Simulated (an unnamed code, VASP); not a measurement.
## Two plane-wave programs on SnSeO

```xyz
3
Lattice="3.4132 0.0000 0.0000 -1.7066 2.9559 0.0000 0.0000 0.0000 29.7092" Properties=species:S:1:pos:R:3 pbc="T T T"
Sn    0.0000    1.9706    9.2790
O     1.7066    0.9853   10.2985
Se    1.7066    0.9853    7.4225
```

Alike in both runs: task single point; functional PBE; k mesh 2 × 2 × 1; occupations fermi-dirac, width 0.02 eV; no spin polarisation.

```csv
,VASP,unnamed code
version,VASP 6.6.1,unnamed code
potentials or method,"VASP PAW PBE potentials, release 64 (Sn_d, O, Se)",plane waves
plane-wave cutoff (eV),520,420
valence electrons in the cell,26,36
```

|  | VASP | unnamed code | unnamed code less VASP |
| --- | --- | --- | --- |
| rms of the force components (eV/Å) | 1.112 | 1.107 | -0.0050 |

Atom by atom the forces differ by 0.014 eV/Å (rms over components). VASP's potentials hold 26 valence electrons a cell and the unnamed code's 36, so a difference there can come from the potentials and not from the codes.

The k mesh is coarse, so the values compare programs but aren't converged.

Time and hardware:

|  | VASP | unnamed code |
| --- | --- | --- |
| wall time | not given | 0.83 s |
| run on | 1 core | 4 threads |
| processor | Intel Xeon 6975P-C (Granite Rapids) | Arm Neoverse V2 |
| launch command | `mpirun -np 1 vasp_std > vasp.out` | `dft run input.yaml --threads 4 --pin off --max-ram 4608MiB --backend cpu --events-out ev --progress --plain --runs-dir out` |

Each time is that of a single run on a shared host, so it is rough. A run may also have computed things that aren't shown. The unnamed code was a development build.
